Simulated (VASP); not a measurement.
# KF (Fm-3m) in VASP: G0W0 quasiparticle levels with PBE

Aim: the G0W0 quasiparticle levels of KF with PBE.

Program: VASP 6.6.1. These are calculated values, not measurements. Logs are shortened: lines on timing, memory, paths and dates and some standing lists are left out, and cuts for length are marked.

**1. The cell of the first run**

Symmetry: Fm-3m, No. 225, cubic system. The conventional cell has a = 5.366 Å, b = 5.366 Å, c = 5.366 Å, α = 90.00°, β = 90.00°, γ = 90.00°. Within 3.5 Å of K (site symmetry m-3m) lie 6 F at 2.68 Å. F (site symmetry m-3m) has 6 K at 2.68 Å within 3.5 Å.

**2. G0W0 quasiparticle levels, PBE**

Contents of POSCAR:

```
KF
1.0
    0.0000000000      2.6828872878      2.6828872878
    2.6828872878      0.0000000000      2.6828872878
    2.6828872878      2.6828872878      0.0000000000
K F
1 1
Direct
    0.0000000000      0.0000000000      0.0000000000
    0.5000000000      0.5000000000      0.5000000000
```

Contents of INCAR.step1:

```
PREC = Accurate
ENCUT = 500
EDIFF = 1E-8
ISMEAR = 0
SIGMA = 0.01
LREAL = False
LASPH = True
NELM = 80
ALGO = Normal
LWAVE = True
LCHARG = False
GGA = PE
```

Contents of INCAR.step2:

```
PREC = Accurate
ENCUT = 500
EDIFF = 1E-8
ISMEAR = 0
SIGMA = 0.01
LREAL = False
LASPH = True
NELM = 1
ALGO = Exact
LWAVE = True
LCHARG = False
GGA = PE
NBANDS = 169
LOPTICS = True
ISTART = 1
```

Contents of INCAR.step3:

```
PREC = Accurate
ENCUT = 500
EDIFF = 1E-8
ISMEAR = 0
SIGMA = 0.01
LREAL = False
LASPH = True
ALGO = EVGW0
LWAVE = False
LCHARG = False
GGA = PE
NELMGW = 1
NBANDS = 169
ENCUTGW = 150.0
NOMEGA = 96
PRECFOCK = Fast
ISTART = 1
NBANDSGW = 16
OMEGAMAX = 20
```

Contents of KPOINTS:

```
regular mesh
0
Gamma
  4 4 4
```

Potentials or basis: VASP PAW PBE potentials, release 64 (K_sv_GW, F_GW).

Started as:

```console
$ cat potpaw_PBE.64/K_sv_GW/POTCAR potpaw_PBE.64/F_GW/POTCAR > POTCAR
$ cp INCAR.step1 INCAR
$ mpirun -np 1 vasp_std > vasp.out
$ cp INCAR.step2 INCAR
$ mpirun -np 1 vasp_std > vasp.out
$ cp INCAR.step3 INCAR
$ mpirun -np 1 vasp_std > vasp.out
```

OUTCAR:

```text
PREC = Accurate
   ENCUT = 500
   EDIFF = 1E-8
   ISMEAR = 0
   LREAL = False
   LASPH = True
   GGA = PE
   NELMGW = 1
   ENCUTGW = 150.0
   PRECFOCK = Fast
   ISTART = 1

 ion  position               nearest neighbor table
   1  0.000  0.000  0.000-   2 2.68   2 2.68   2 2.68   2 2.68   2 2.68   2 2.68
   2  0.500  0.500  0.500-   1 2.68   1 2.68   1 2.68   1 2.68   1 2.68   1 2.68

  LATTYP: Found a face centered cubic cell.
 ALAT       =     5.3657745756

  Lattice vectors:

 A1 = (   0.0000000000,   2.6828872878,   2.6828872878)
 A2 = (   2.6828872878,   0.0000000000,   2.6828872878)
 A3 = (   2.6828872878,   2.6828872878,   0.0000000000)

Analysis of symmetry for initial positions (statically):
=====================================================================
 Subroutine PRICEL returns:
 Original cell was already a primitive cell.

 Routine SETGRP: Setting up the symmetry group for a
 face centered cubic supercell.

 Subroutine GETGRP returns: Found 48 space group operations
 (whereof 48 operations were pure point group operations)
 out of a pool of 48 trial point group operations.

The static configuration has the point symmetry O_h .

Analysis of symmetry for dynamics (positions and initial velocities):
=====================================================================
 Subroutine PRICEL returns:
 Original cell was already a primitive cell.

 Routine SETGRP: Setting up the symmetry group for a
 face centered cubic supercell.

 Subroutine GETGRP returns: Found 48 space group operations
 (whereof 48 operations were pure point group operations)
 out of a pool of 48 trial point group operations.

The dynamic configuration has the point symmetry O_h .

 Subroutine INISYM returns: Found 48 space group operations
 (whereof 48 operations are pure point group operations),
 and found     1 'primitive' translations

----------------------------------------------------------------------------------------

                                     Primitive cell

  volume of cell :      38.6222

[... 47 lines left out ...]
  0.500000  0.000000  0.000000      4.000000
  0.250000  0.250000  0.000000      6.000000
  0.500000  0.250000  0.000000     24.000000
 -0.250000  0.250000  0.000000     12.000000
  0.500000  0.500000  0.000000      3.000000
 -0.250000  0.500000  0.250000      6.000000
   k-points           NKPTS =      8   k-points in BZ     NKDIM =     64   number of bands    NBANDS=    169
   number of dos      NEDOS =    301   number of ions     NIONS =      2
   total plane-waves  NPLWV =  21952
   dimension x,y,z NGX =    28 NGY =   28 NGZ =   28
   dimension x,y,z NGXF=    56 NGYF=   56 NGZF=   56
   ions per type =               1   1
   NGX,Y,Z   is equivalent  to a cutoff of  12.27, 12.27, 12.27 a.u.
   NGXF,Y,Z  is equivalent  to a cutoff of  24.54, 24.54, 24.54 a.u.
 SYSTEM =  unknown system
   PREC   = accura    normal or accurate (medium, high low for compatibility)
   ISTART =      1    job   : 0-new  1-cont  2-samecut
   ICHARG =      0    charge: 1-file 2-atom 10-const
   ISPIN  =      1    spin polarized calculation?
   LNONCOLLINEAR =      F non collinear calculations
   LSORBIT =      F    spin-orbit coupling
   LASPH  =      T    aspherical Exc in radial PAW
   ENCUT  =  500.0 eV  36.75 Ry    6.06 a.u.   6.92  6.92  6.92*2*pi/ulx,y,z
   NELM   =     60;   NELMIN=  2; NELMDL=  0     # of ELM steps
   EDIFF  = 0.1E-07   stopping-criterion for ELM
   LREAL  =      F    real-space projection
   EDIFFG = 0.1E-06   stopping-criterion for IOM
   NSW    =      0    number of steps for IOM
   IBRION =     -1    ionic relax: 0-MD 1-quasi-New 2-CG
   NFREE  =      0    steps in history (QN), initial steepest desc. (CG)
   ISIF   =      0    stress and relaxation
   ISYM   =      3    0-nonsym 1-usesym 2-fastsym
   POTIM  = 0.5000    time-step for ionic-motion
   TEBEG  =    0.0;   TEEND  =   0.0 temperature during run
   PSTRESS=    0.0 pullay stress
   NELECT =      16.0000    total number of electrons
   NUPDOWN=      -1.0000    fix difference up-down
   EMIN   =  10.00;   EMAX   =-10.00  energy-range for DOS
   EFERMI =   0.00;   METHOD = LEGACY
   ISMEAR =     0;   SIGMA  =   0.01  broadening in eV -4-tet -1-fermi 0-gaus
   EFERMI_NEDOS =   21; number of points for ismear=-14 and -15
   IALGO  =     38    algorithm
   IMIX   =      4    mixing-type and parameters
     AMIX     =   0.40;   BMIX     =  1.00
     AMIX_MAG =   1.60;   BMIX_MAG =  1.00
  volume/ion in A,a.u.               =      19.31       130.32
  Fermi-wavevector in a.u.,A,eV,Ry     =   1.220401  2.306223 20.264212  1.489378
  Thomas-Fermi vector in A             =   2.355619
   LORBIT       =      0    0 simple, 1 ext, 2 COOP (PROOUT), +10 PAW based schemes
   GGA     = PE    functional components
   LHFCALC =     T    Hartree Fock is set to
   PRECFOCK=fast      Normal, Fast or Accurate (Low or Medium for compatibility)
   ENCUT4O =  -1.0   cutoff for four orbital integrals eV
   NKREDX  =     1    reduce k-point grid by
   NKREDY  =     1    reduce k-point grid by
   NKREDZ  =     1    reduce k-point grid by
   AEXX    =    1.0000 exact exchange contribution
   HFSCREEN=    0.0000 screening length (either q_TF or 0.3 A-1)
   HFSCREENC=   0.0000 screening length for correlation (either q_TF or 0.3 A-1)
   ENCUTFOCK=  -1.0 apply spherical cutoff to Coloumb kernel
   IVDW    =     0    specifies the selected vdW correction
   LEPSILON=     F    determine dielectric tensor
   LRPA    =     F    only Hartree local field effects (RPA)
   LRPAFORCE           =     F    calculate RPA forces
   ENCUTGW             = 150.0    cutoff for response function in eV
   ENCUTGWSOFT         = 120.0    soft cutoff for Coulomb kernel in GW response function in eV
   ENCUTLF             =  -1.0    cutoff for local field effects
   NELMGW              =     1    number of iterations in solving QP/BSE equation
   NELMHF              =     1    number of iterations in the inner HF iteration
   NKREDLFX            =     1    NKREDLFY  =   1   NKREDLFZ  =   1
 non-spin polarized calculation
 Gauss-broadening in eV      SIGMA  =   0.01
  energy-cutoff  :      500.00
  volume of cell :       38.62
 maximum number of plane-waves:       992
  NGX = 16; NGY = 16; NGZ = 16
   NGX = 13   NGY = 13   NGZ = 13
 maximum number of plane-waves:       169

 QP shifts <psi_nk| G(iteration)W_0 |psi_nk>: iteration 1
 for sc-GW calculations column KS-energies equals QP-energies in previous step
 and V_xc(KS)=  KS-energies - (<T + V_ion + V_H > + <T+V_H+V_ion>^1  + <V_x>^1)

 k-point   1 :       0.0000    0.0000    0.0000
  band No.  KS-energies  QP-energies   sigma(KS)   V_xc(KS)     V^pw_x(r,r')   Z            occupation Imag(sigma)

      1     -26.6560     -28.8205     -21.8045     -18.4316     -30.7056       0.6417       2.0000       0.4383
      2     -19.1415     -23.4913     -28.1121     -22.9962     -37.0154       0.8502       2.0000       0.6846
      3      -9.9149     -13.4213     -22.2763     -18.0436     -24.9108       0.8284       2.0000       0.0566
      4      -9.9149     -13.4213     -22.2763     -18.0436     -24.9108       0.8284       2.0000       0.0566
      5      -9.9149     -13.4213     -22.2763     -18.0436     -24.9108       0.8284       2.0000       0.0566
      6      -0.5006      -2.9168     -24.8241     -21.7222     -29.4972       0.7789       2.0000       0.0564
[... 135 lines left out ...]
      2     -19.1825     -23.7666     -28.1078     -22.9669     -37.0111       0.8917       2.0000       0.7105
      3     -10.2859     -13.8332     -21.7639     -17.4814     -24.4788       0.8283       2.0000       0.0804
      4     -10.2859     -13.8332     -21.7639     -17.4814     -24.4788       0.8283       2.0000       0.0804
      5     -10.0008     -13.4927     -22.1939     -17.9451     -24.8138       0.8219       2.0000       0.0468
      6      -0.8970      -3.3982     -23.9943     -20.7939     -28.5840       0.7815       2.0000       0.0565
[... 8 lines left out ...]
     15      15.3529      17.7955      -8.9515     -11.9487      -5.3528       0.8149       0.0000      -0.1020
     16      15.3529      17.7955      -8.9515     -11.9487      -5.3528       0.8149       0.0000      -0.1020
```

OUTCAR.step2:

```text
PREC = Accurate
   ENCUT = 500
   EDIFF = 1E-8
   ISMEAR = 0
   LREAL = False
[... 720 lines left out ...]
     0.00000     2.09556     2.09556     2.09556     0.00000    -0.00000    -0.00000
     2.08272     2.12524     2.12524     2.12524     0.00000    -0.00000    -0.00000
     4.16544     2.24017     2.24017     2.24017     0.00000    -0.00000    -0.00000
     6.24816     2.23501     2.23501     2.23501     0.00000    -0.00000    -0.00000
     8.33089     2.02377     2.02377     2.02377     0.00000    -0.00000     0.00000
    10.41361     0.98466     0.98466     0.98466     0.00000     0.00000    -0.00000
[... 92 lines left out ...]
   204.10669     0.98694     0.98694     0.98694    -0.00000    -0.00000     0.00000
   206.18941     0.98723     0.98723     0.98723    -0.00000    -0.00000     0.00000
```

Run time: 4.5 min. Hardware: 1 thread of Intel Xeon 8259CL, shared host; peak memory 0.42 GiB.

Results:

| Quantity | Value |
| --- | --- |
| Quasiparticle gap | 9.58 eV |
| Least direct quasiparticle gap | 9.58 eV |
| Band gap of the starting levels on the mesh | 6.12 eV |
| Least direct gap of the starting levels on the mesh | 6.12 eV |

Caveat: the k points lie up to 0.51 Å⁻¹ apart; bands, screening cutoff and mesh are small and nothing is extrapolated, so the quasiparticle values aren't converged.
